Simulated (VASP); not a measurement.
# Ba5Si9O7 (an interface model) in VASP: further runs

Ba5Si9O7 (an interface model) is run at these levels: LDA; tasks: single point.

Program: VASP 6.6.1. These are calculated values, not measurements. Logs are shortened: lines on timing, memory, paths and dates and some standing lists are left out, and cuts for length are marked.

## (1) The cell of the first run

The cell holds layers of an interface, 21 atoms: a = 3.819 Å, b = 3.819 Å, c = 25.027 Å, α = 90.00°, β = 90.00°, γ = 90.00°.

## (2) Single point, LDA

INCAR

```
ALGO     = Normal         # electronic algorithm
EDIFF    = 1E-6           # SCF threshold, eV
ENCUT    = 520            # plane-wave cutoff, eV
GGA_COMPAT= False        
ISIF     = 2              # what is computed and relaxed
ISMEAR   = 0              # smearing method
LASPH    = True           # aspherical terms in the spheres
LCHARG   = False          # write CHGCAR
LREAL    = False          # projectors in reciprocal space
LWAVE    = False          # write WAVECAR
NBANDS   = 80             # bands
NELM     = 120            # most SCF steps
PREC     = Accurate       # precision mode
SIGMA    = 0.05           # smearing width, eV
```

KPOINTS

```
k-points
0
Gamma
  5 5 1
```

POSCAR

```
Ba5Si9O7
1.0
    3.8194131416      0.0000000000      0.0000000000
    0.0000000000      3.8194131416      0.0000000000
    0.0000000000      0.0000000000     25.0274222211
O Si Ba
7 9 5
Direct
    0.5000000000      0.0000000000      0.0144223392
    0.0000000000      0.5000000000      0.4458462347
    0.0000000000      0.0000000000      0.5121547330
    0.5000000000      0.5000000000      0.6223830887
    0.0000000000      0.0000000000      0.7301342870
    0.5000000000      0.5000000000      0.8378854852
    0.0000000000      0.0000000000      0.9481138409
    0.0000000000      0.0000000000      0.0170675176
    0.0000000000      0.5000000000      0.0700311325
    0.5000000000      0.5000000000      0.1224013579
    0.5000000000      1.0000000000      0.1763572913
    0.0000000000      0.0000000000      0.2301342870
    0.0000000000      0.5000000000      0.2839112826
    0.5000000000      0.5000000000      0.3378672161
    0.5000000000      0.0000000000      0.3902374414
    0.0000000000      0.0000000000      0.4432010563
    0.5000000000      0.5000000000      0.5130823360
    0.0000000000      0.0000000000      0.6226904221
    0.5000000000      0.5000000000      0.7301342870
    0.0000000000      0.0000000000      0.8375781518
    0.5000000000      0.5000000000      0.9471862379
```

Potentials or basis: VASP PAW LDA potentials, release 64 (O, Si, Ba_sv).

The run is started by

```
$ cat potpaw_LDA.64/O/POTCAR potpaw_LDA.64/Si/POTCAR potpaw_LDA.64/Ba_sv/POTCAR > POTCAR
$ mpirun -np 1 vasp_std > vasp.out
```

OUTCAR:

```text
EDIFF = 1E-6
   ENCUT = 520
   ISIF = 2
   ISMEAR = 0
   LASPH = True
   LREAL = False
   NELM = 120
   PREC = Accurate

 ion  position               nearest neighbor table
   1  0.500  0.000  0.014-   8 1.91   8 1.91  21 2.55  21 2.55
   2  0.000  0.500  0.446-  16 1.91  16 1.91  17 2.55  17 2.55
   3  0.000  0.000  0.512-  16 1.73  17 2.70  17 2.70  17 2.70  17 2.70  18 2.77
   4  0.500  0.500  0.622-  19 2.70  18 2.70  18 2.70  18 2.70  18 2.70  17 2.74
   5  0.000  0.000  0.730-  20 2.69  18 2.69  19 2.70  19 2.70  19 2.70  19 2.70
   6  0.500  0.500  0.838-  19 2.70  20 2.70  20 2.70  20 2.70  20 2.70  21 2.74
   7  0.000  0.000  0.948-   8 1.73  21 2.70  21 2.70  21 2.70  21 2.70  20 2.77
   8  0.000  0.000  0.017-   7 1.73   1 1.91   1 1.91   9 2.32   9 2.32  21 3.22  21 3.22  21 3.22
                            21 3.22
   9  0.000  0.500  0.070-  10 2.32  10 2.32   8 2.32   8 2.32  21 3.62  21 3.62
  10  0.500  0.500  0.122-   9 2.32   9 2.32  11 2.34  11 2.34
  11  0.500  0.000  0.176-  12 2.34  12 2.34  10 2.34  10 2.34
  12  0.000  0.000  0.230-  13 2.34  13 2.34  11 2.34  11 2.34
  13  0.000  0.500  0.284-  12 2.34  12 2.34  14 2.34  14 2.34
  14  0.500  0.500  0.338-  15 2.32  15 2.32  13 2.34  13 2.34
  15  0.500  0.000  0.390-  14 2.32  14 2.32  16 2.32  16 2.32  17 3.62  17 3.62
  16  0.000  0.000  0.443-   3 1.73   2 1.91   2 1.91  15 2.32  15 2.32  17 3.22  17 3.22  17 3.22
                            17 3.22
  17  0.500  0.500  0.513-   2 2.55   2 2.55   3 2.70   3 2.70   3 2.70   3 2.70   4 2.74  16 3.22
                            16 3.22  16 3.22  16 3.22  15 3.62  15 3.62  18 3.85  18 3.85  18 3.85
  18  0.000  0.000  0.623-   5 2.69   4 2.70   4 2.70   4 2.70   4 2.70   3 2.77  19 3.81  19 3.81
                            19 3.81  19 3.81  17 3.85  17 3.85  17 3.85  17 3.85
  19  0.500  0.500  0.730-   6 2.70   4 2.70   5 2.70   5 2.70   5 2.70   5 2.70  20 3.81  20 3.81
                            20 3.81  20 3.81  18 3.81  18 3.81  18 3.81  18 3.81
  20  0.000  0.000  0.838-   5 2.69   6 2.70   6 2.70   6 2.70   6 2.70   7 2.77  19 3.81  19 3.81
                            19 3.81  19 3.81  21 3.85  21 3.85  21 3.85  21 3.85
  21  0.500  0.500  0.947-   1 2.55   1 2.55   7 2.70   7 2.70   7 2.70   7 2.70   6 2.74   8 3.22
                             8 3.22   8 3.22   8 3.22   9 3.62   9 3.62  20 3.85  20 3.85  20 3.85

  LATTYP: Found a simple tetragonal cell.
 ALAT       =     3.8194131416
 C/A-ratio  =     6.5526878851

  Lattice vectors:

 A1 = (   3.8194131416,   0.0000000000,   0.0000000000)
 A2 = (   0.0000000000,   3.8194131416,   0.0000000000)
 A3 = (   0.0000000000,   0.0000000000,  25.0274222211)

Analysis of symmetry for initial positions (statically):
=====================================================================
 Subroutine PRICEL returns:
 Original cell was already a primitive cell.

 Routine SETGRP: Setting up the symmetry group for a
 simple tetragonal supercell.

 Subroutine GETGRP returns: Found  8 space group operations
 (whereof  4 operations were pure point group operations)
 out of a pool of 16 trial point group operations.

The static configuration has the point symmetry C_2v.
 The point group associated with its full space group is D_2d.

Analysis of symmetry for dynamics (positions and initial velocities):
=====================================================================
 Subroutine PRICEL returns:
 Original cell was already a primitive cell.

 Routine SETGRP: Setting up the symmetry group for a
 simple tetragonal supercell.

 Subroutine GETGRP returns: Found  8 space group operations
 (whereof  4 operations were pure point group operations)
 out of a pool of 16 trial point group operations.

The dynamic configuration has the point symmetry C_2v.
 The point group associated with its full space group is D_2d.

 Subroutine INISYM returns: Found  8 space group operations
 (whereof  4 operations are pure point group operations),
 and found     1 'primitive' translations

----------------------------------------------------------------------------------------

                                     Primitive cell

  volume of cell :     365.0980

  direct lattice vectors                    reciprocal lattice vectors
     3.819413142  0.000000000  0.000000000     0.261820328  0.000000000  0.000000000
     0.000000000  3.819413142  0.000000000     0.000000000  0.261820328  0.000000000
     0.000000000  0.000000000 25.027422221     0.000000000  0.000000000  0.039956173

  length of vectors
     3.819413142  3.819413142 25.027422221     0.261820328  0.261820328  0.039956173

  position of ions in fractional coordinates (direct lattice)
     0.500000000  0.000000000  0.014422339
     0.000000000  0.500000000  0.445846235
     0.000000000  0.000000000  0.512154733
     0.500000000  0.500000000  0.622383089
     0.000000000  0.000000000  0.730134287
     0.500000000  0.500000000  0.837885485
[... 13 lines left out ...]
     0.000000000  0.000000000  0.837578152
     0.500000000  0.500000000  0.947186238

  ion indices of the primitive-cell ions
   primitive index   ion index
                 1           1
                 2           2
                 3           3
                 4           4
                 5           5
                 6           6
[... 13 lines left out ...]
                20          20
                21          21

----------------------------------------------------------------------------------------

 KPOINTS: k-points

Automatic generation of k-mesh.
 Grid dimensions read from file:
 generate k-points for:    5    5    1

 Generating k-lattice:

  Cartesian coordinates                     Fractional coordinates (reciprocal lattice)
     0.052364066  0.000000000  0.000000000     0.200000000  0.000000000  0.000000000
     0.000000000  0.052364066  0.000000000     0.000000000  0.200000000  0.000000000
     0.000000000  0.000000000  0.039956173     0.000000000  0.000000000  1.000000000

  Length of vectors
     0.052364066  0.052364066  0.039956173

  Shift w.r.t. Gamma in fractional coordinates (k-lattice)
     0.000000000  0.000000000  0.000000000

 Subroutine IBZKPT returns following result:
 ===========================================

 Found      6 irreducible k-points:

 Following reciprocal coordinates:
            Coordinates               Weight
  0.000000  0.000000  0.000000      1.000000
  0.200000  0.000000  0.000000      4.000000
  0.400000  0.000000  0.000000      4.000000
  0.200000  0.200000  0.000000      4.000000
  0.400000  0.200000  0.000000      8.000000
  0.400000  0.400000  0.000000      4.000000
   k-points           NKPTS =      6   k-points in BZ     NKDIM =      6   number of bands    NBANDS=     80
   number of dos      NEDOS =    301   number of ions     NIONS =     21
   total plane-waves  NPLWV = 150528
   dimension x,y,z NGX =    28 NGY =   28 NGZ =  192
   dimension x,y,z NGXF=    56 NGYF=   56 NGZF=  384
   ions per type =               7   9   5
   NGX,Y,Z   is equivalent  to a cutoff of  12.19, 12.19, 12.75 a.u.
   NGXF,Y,Z  is equivalent  to a cutoff of  24.37, 24.37, 25.51 a.u.
 SYSTEM =  unknown system
   PREC   = accura    normal or accurate (medium, high low for compatibility)
   ISTART =      0    job   : 0-new  1-cont  2-samecut
   ICHARG =      2    charge: 1-file 2-atom 10-const
   ISPIN  =      1    spin polarized calculation?
   LNONCOLLINEAR =      F non collinear calculations
   LSORBIT =      F    spin-orbit coupling
   LASPH  =      T    aspherical Exc in radial PAW
   ENCUT  =  520.0 eV  38.22 Ry    6.18 a.u.   7.10  7.10 46.53*2*pi/ulx,y,z
   NELM   =    120;   NELMIN=  2; NELMDL= -5     # of ELM steps
   EDIFF  = 0.1E-05   stopping-criterion for ELM
   LREAL  =      F    real-space projection
   EDIFFG = 0.1E-04   stopping-criterion for IOM
   NSW    =      0    number of steps for IOM
   IBRION =     -1    ionic relax: 0-MD 1-quasi-New 2-CG
   NFREE  =      0    steps in history (QN), initial steepest desc. (CG)
   ISIF   =      2    stress and relaxation
   ISYM   =      2    0-nonsym 1-usesym 2-fastsym
   POTIM  = 0.5000    time-step for ionic-motion
   TEBEG  =    0.0;   TEEND  =   0.0 temperature during run
   PSTRESS=    0.0 pullay stress
   NELECT =     128.0000    total number of electrons
   NUPDOWN=      -1.0000    fix difference up-down
   EMIN   =  10.00;   EMAX   =-10.00  energy-range for DOS
   EFERMI =   0.00;   METHOD = LEGACY
   ISMEAR =     0;   SIGMA  =   0.05  broadening in eV -4-tet -1-fermi 0-gaus
   EFERMI_NEDOS =   21; number of points for ismear=-14 and -15
   IALGO  =     38    algorithm
   IMIX   =      4    mixing-type and parameters
     AMIX     =   0.40;   BMIX     =  1.00
     AMIX_MAG =   1.60;   BMIX_MAG =  1.00
  volume/ion in A,a.u.               =      17.39       117.32
  Fermi-wavevector in a.u.,A,eV,Ry     =   1.154361  2.181426 18.130438  1.332550
  Thomas-Fermi vector in A             =   2.290998
   LORBIT       =      0    0 simple, 1 ext, 2 COOP (PROOUT), +10 PAW based schemes
   GGA     = CA    functional components
   LHFCALC =     F    Hartree Fock is set to
   AEXX    =    0.0000 exact exchange contribution
   IVDW    =     0    specifies the selected vdW correction
   LEPSILON=     F    determine dielectric tensor
   LRPA    =     F    only Hartree local field effects (RPA)
 non-spin polarized calculation
 Gauss-broadening in eV      SIGMA  =   0.05
  energy-cutoff  :      520.00
  volume of cell :      365.10
 maximum number of plane-waves:      9866
   NGX = 15   NGY = 15   NGZ = 93

 number of electron     127.9999974 magnetization

 Free energy of the ion-electron system (eV)
  ---------------------------------------------------
  ext. energy  EPLUGINS =         0.00000000
  ---------------------------------------------------
  free energy    TOTEN  =      -137.85152795 eV

  energy without entropy =     -137.84773576  energy(sigma->0) =     -137.84963186

 E-fermi :   5.5302     XC(G=0): -10.4181

 val. band max:        5.3256968914   @ k =   0.2000   0.0000   0.0000
 cond. band min:       5.5418780528   @ k =   0.0000   0.0000   0.0000
 fundamental gap:      0.2161811613
 Fermi energy:         5.5301560600

 k-point     1 :       0.0000    0.0000    0.0000
  band No.  band energies     occupation
      1     -22.3336      2.00000
      2     -22.2622      2.00000
      3     -21.9687      2.00000
      4     -21.9188      2.00000
      5     -21.8662      2.00000
      6     -14.2327      2.00000
[... 68 lines left out ...]
     75       7.8237      0.00000
     76       8.3199      0.00000

 k-point     2 :       0.2000    0.0000    0.0000
  band No.  band energies     occupation
      1     -22.2607      2.00000
      2     -22.2049      2.00000
      3     -21.9153      2.00000
      4     -21.8702      2.00000
      5     -21.8433      2.00000
      6     -14.4190      2.00000
[... 308 lines left out ...]
 k-point     6 :       0.4000    0.4000    0.0000
  band No.  band energies     occupation
      1     -22.0157      2.00000
      2     -22.0101      2.00000
      3     -21.7706      2.00000
      4     -21.6698      2.00000
      5     -21.6697      2.00000
      6     -14.1105      2.00000
[... 68 lines left out ...]
     75       8.5784      0.00000
     76       8.9721      0.00000
 [bands above 76 left out]

------------------------ aborting loop because EDIFF is reached ----------------------------------------

  FORCE on cell =-STRESS in cart. coord.  units (eV):
  Direction    XX          YY          ZZ          XY          YZ          ZX
  --------------------------------------------------------------------------------------
  -------------------------------------------------------------------------------------
  Total        9.3097128      9.3097128      3.2023585      0.0000000      0.0000000      0.0000000
  in kB       40.8542715     40.8542715     14.0530677      0.0000000      0.0000000      0.0000000
  external PRESSURE =      31.9205369 kB  Pullay stress =       0.0000000 kB

 VOLUME and BASIS-vectors are now :
 -----------------------------------------------------------------------------
  energy-cutoff  :      520.00
  volume of cell :      365.10
      direct lattice vectors                 reciprocal lattice vectors
     3.819413142  0.000000000  0.000000000     0.261820328  0.000000000  0.000000000
     0.000000000  3.819413142  0.000000000     0.000000000  0.261820328  0.000000000
     0.000000000  0.000000000 25.027422221     0.000000000  0.000000000  0.039956173

 POSITION                                       TOTAL-FORCE (eV/Angst)
 -----------------------------------------------------------------------------------
      1.90971      0.00000      0.36095         0.000000      0.000000      0.202503
      0.00000      1.90971     11.15838         0.000000      0.000000     -0.202503
      0.00000      0.00000     12.81791         0.000000      0.000000      0.019560
      1.90971      1.90971     15.57664         0.000000      0.000000     -0.025550
      0.00000      0.00000     18.27338         0.000000      0.000000     -0.000000
      1.90971      1.90971     20.97011         0.000000      0.000000      0.025550
[... 13 lines left out ...]
      0.00000      0.00000     20.96242         0.000000      0.000000      0.034353
      1.90971      1.90971     23.70563         0.000000      0.000000     -0.179364
 -----------------------------------------------------------------------------------
    total drift:                                0.000000      0.000000     -0.000016

  FREE ENERGIE OF THE ION-ELECTRON SYSTEM (eV)
  ---------------------------------------------------
  free  energy   TOTEN  =      -137.8515279534 eV

  energy  without entropy=     -137.8477357607  energy(sigma->0) =     -137.84963186
```

It took 6.3 min on 1 thread of Intel Xeon 6975P-C (Granite Rapids), shared host; peak memory 0.37 GiB.

Results:

```
Free energy            : -137.8515 eV
Pressure               : 3.2 GPa
Largest force          : 0.203 eV/Å
Band gap on the k mesh : 0.02 eV (least direct gap 0.18 eV)
```

Forces on the atoms (eV/Å):
```
O    0.000  0.000  0.203
O    0.000  0.000 -0.203
O    0.000  0.000  0.020
O    0.000  0.000 -0.026
O    0.000  0.000  0.000
O    0.000  0.000  0.026
O    0.000  0.000 -0.020
Si   0.000  0.000  0.129
Si   0.000  0.000  0.017
Si   0.000  0.000  0.003
Si   0.000  0.000  0.000
Si   0.000  0.000  0.000
Si   0.000  0.000  0.000
Si   0.000  0.000 -0.003
Si   0.000  0.000 -0.017
Si   0.000  0.000 -0.129
Ba   0.000  0.000  0.179
Ba   0.000  0.000 -0.034
Ba   0.000  0.000  0.000
Ba   0.000  0.000  0.034
Ba   0.000  0.000 -0.179
```

Stress tensor (GPa, compression positive):
```
4.09 0.00 0.00
0.00 4.09 0.00
0.00 0.00 1.41
```

Caveat: the smearing spreads over this small gap; semilocal functionals underestimate gaps, and a narrow one can read as zero; spin-orbit coupling is left out, which moves the levels of the heavy elements.

(Continued in part 2 of 2.)

The gap in the log of VASP goes by the Fermi energy; the results here count the filled bands.